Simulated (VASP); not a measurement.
CsH:

```
CELL_PARAMETERS angstrom
0.00000 3.49517 3.49517
3.49517 0.00000 3.49517
3.49517 3.49517 0.00000
ATOMIC_POSITIONS crystal
Cs 0.00000 0.00000 0.00000
H 0.25000 0.25000 0.25000
```

Base run:

| Item | Value |
| --- | --- |
| Program | VASP 6.6.1 |
| Functional | PBE |
| Potentials or basis | VASP PAW PBE potentials, release 64 (Cs_sv, H) |
| Cutoff | 500 eV |
| k mesh | 6 × 6 × 6 |
| Occupations | gaussian, width 0.01 eV |
| Spin | no spin polarisation |

Its results: band gap on the k mesh 2.88 eV, indirect (least direct gap 2.91 eV); pressure 0.0 GPa.

Q: The run is repeated on the same cell with these changes: functional from PBE to r2SCAN; cutoff from 500 eV to 550 eV. What comes out?

A: Band gap on the k mesh 3.15 eV, indirect (least direct gap 3.18 eV); pressure 0.0 GPa.

r2SCAN gives the wider gap, since meta-GGAs in the generalised Kohn-Sham scheme recover part of the derivative discontinuity.

Caveats: spin-orbit coupling is left out, which moves the levels of the heavy elements; the PAW data sets were made with another functional, which shifts forces and pressure a little (some runs).

A k mesh can miss the band edges.

Wall time of the runs with 2 atoms in the input: PBE single point, 36 s; r2SCAN single point, 2.9 min. They ran on one MPI rank of Intel Xeon 8259CL. Launch command: `mpirun -np 1 vasp_std > vasp.out`. Each time covers all that its run computed. The hosts were shared with other jobs.
